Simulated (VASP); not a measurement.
Wanted: the native input for a VASP 6.6.1 run.

```yaml
Task: single point
Functional: LDA
Potentials_or_basis: VASP PAW LDA potentials, release 64 (Al, N_h)
Cutoff: 1000 eV
k_mesh: 2 × 2 × 1
Occupations: fermi-dirac, width 0.02 eV
Spin: no spin polarisation
Dipole_correction: no
Further_INCAR_settings: ALGO = Normal; EDIFF = 1e-06; NBANDS = 42; NELMDL = -8
```

The structure of Al3N4 lies in POSCAR:

```
Al3N4
1.0
    5.3866780000      0.0000000000      0.0000000000
   -2.6933390000      5.2171280000      0.0000000000
    0.0000000000      0.0000000000     17.2778170000
Al N
6 8
Direct
    0.6666632013      0.0000000000      0.0578776821
    0.1623147832      0.4964608881      0.0576866858
    0.0943964576     -0.0214294148      0.1395141527
    0.6163101098      0.4926465289      0.1371411678
    0.5763959222     -0.0700768699      0.2167056174
    0.1018858612      0.4273232322      0.2213068931
    0.5156592910      0.6581015455      0.0476449079
    1.0293066023      0.1562162170      0.0646435832
    0.0252754389      0.6305001526      0.1380498474
    0.4984178029      0.1234587306      0.1373032253
    0.4692880176      0.5809901540      0.2218740944
   -0.0672344764      0.0675850775      0.2295718261
    1.0804079795      0.6323785807      0.3308751331
    0.9479839340      0.5400672554      0.3802853103
```

These files were run (other wordings do the same):

INCAR

```
ALGO = Normal
EDIFF = 1E-6
ENCUT = 1000
GGA = CA
GGA_COMPAT = False
ISIF = 2
ISMEAR = -1
LASPH = True
LCHARG = False
LREAL = False
LWAVE = False
NBANDS = 42
NELM = 120
NELMDL = -8
PREC = Accurate
SIGMA = 0.02
```

KPOINTS

```
k-points
0
Gamma
  2 2 1
```

Potentials or basis: VASP PAW LDA potentials, release 64 (Al, N_h).

Command:

```console
$ cat potpaw_LDA.64/Al/POTCAR potpaw_LDA.64/N_h/POTCAR > POTCAR
$ mpirun -np 1 vasp_std > vasp.out
```

Results of the run:

- Largest force: 2.714 eV/Å
- Band gap on the k mesh: 0.88 eV

Caveat: the k points lie up to 0.66 Å⁻¹ apart; there is no dipole correction, which matters where the two faces differ.

It took 8.3 min on 1 thread of Intel(R) Xeon(R) Platinum 8488C (Sapphire Rapids), on a shared host, peak memory 0.83 GiB.
